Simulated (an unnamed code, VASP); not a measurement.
## Zr2N: VASP beside the unnamed code

```
Zr N
1.0
     3.26730    0.00000    0.00000
     0.00000    3.26730    0.00000
     0.00000    0.00000    4.50426
Zr N
2 1
Direct
  0.50000 0.50000 0.00000
  0.00000 0.00000 0.50000
  0.50000 0.50000 0.50000
```

Alike in both runs: task single point; functional r2SCAN; k mesh 14 × 14 × 10; occupations gaussian, width 0.1 eV; no spin polarisation.

```csv
,VASP,unnamed code
version,VASP 6.6.1,unnamed code
potentials or method,"VASP PAW PBE potentials, release 64 (Zr_sv, N), cutoff 660 eV","scalar-relativistic, plane waves, PAW"
valence electrons in the cell,29,29
```

```csv
,VASP,unnamed code,unnamed code less VASP
gap on the k mesh at the Fermi level (eV),none,none,-
pressure (GPa),-0.3,-0.5,-0.16
"traceless stress, the component that is largest in VASP (GPa)",-0.87,-0.89,-0.025
```

VASP's potentials were made for PBE, not for r2SCAN. A gap of «none» marks a metal or a gap that the smearing closes.

Time and hardware:

- unnamed code: 65 s of wall time on 1 thread of an Arm Neoverse V2, started by `dft run input.yaml --threads 1 --pin off --max-ram 3072MiB --backend cpu --events-out ev --progress --plain --runs-dir out`.

Each run was timed once on a shared host, so it is rough. A time includes anything else that the run computed. The unnamed code was a development build.
